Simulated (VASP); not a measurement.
Wanted: the native input for a VASP 6.6.1 run.

- Task: relaxation of cell and atoms
- Functional: PBE
- Potentials or basis: VASP PAW PBE potentials, release 64 (Sm_3, O), 4f in core
- Cutoff: 600 eV
- k mesh: 3 × 3 × 6
- Occupations: gaussian, width 0.1 eV
- Spin: no spin polarisation
- Dipole correction: no
- Mended: yes
- Further INCAR settings: ALGO = Normal; EDIFF = 1e-07; IBRION = 2; EDIFFG = -0.04; NSW = 90; ISIF = 3

The structure of Sm3O lies in POSCAR:

```
Sm3O
1.0
    5.8441526217      0.0000000000      0.0000000000
   -2.9220763108      5.0611846340      0.0000000000
    0.0000000000      0.0000000000      3.6132696505
Sm O
3 1
Direct
    0.5000000000      0.0000000000      0.0000000000
    0.0000000000      0.5000000000      0.0000000000
    0.5000000000      0.5000000000      0.0000000000
    0.0000000000      0.0000000000      0.0000000000
```

The cell was built from a structure type or drawn by symmetry, and may not be a known phase.

One way to write it, as run:

INCAR

```
SYSTEM = Sm3O
PREC = Accurate
ENCUT = 600
EDIFF = 1E-7
ISMEAR = 0
SIGMA = 0.1
LREAL = .FALSE.
LASPH = .TRUE.
NELM = 200
ALGO = Normal
ISIF = 3
LWAVE = .FALSE.
LCHARG = .FALSE.
GGA = PE
IBRION = 2
NSW = 90
EDIFFG = -0.04
GGA_COMPAT = .FALSE.
NELMIN = 4
LMAXMIX = 6
```

KPOINTS

```
regular mesh
0
G
  3 3 6
  0 0 0
```

Potentials or basis: VASP PAW PBE potentials, release 64 (Sm_3, O), 4f in core.

The run is started by

```console
$ cat potpaw_PBE.64/Sm_3/POTCAR potpaw_PBE.64/O/POTCAR > POTCAR
$ mpirun -np 1 vasp_std > vasp.out
```

Results of the run:

```
Relaxed volume                        : 26.12 Å³/atom
Relaxed cell                          : a = 5.896 Å, b = 5.896 Å, c = 3.471 Å, α = 90.00°, β = 90.00°, γ = 120.00°
Space group after relaxing (to 0.1 Å) : P6/mmm (No. 191)
Energy gained by relaxing             : 8.0 meV/atom
Ionic steps                           : 5
Pressure after relaxing               : -0.1 GPa
Band gap on the k mesh                : zero (an odd number of electrons rules out a gap without spin polarisation)
```

Caveat: the k points lie up to 0.41 Å⁻¹ apart in the final cell, too coarse for converged energies and pressures of a metal; spin-orbit coupling is left out, which moves the levels of the heavy elements; the 4f electrons are frozen in the core, so they carry no moment and show no levels; an odd number of electrons without spin polarisation forces a metal; a magnetic or distorted state may lie lower; the run has no spin polarisation.

It took 120 s on 1 thread of Intel(R) Xeon(R) Platinum 8375C CPU @ 2.90GHz (Ice Lake), with other jobs on the host, peak memory 0.27 GiB.
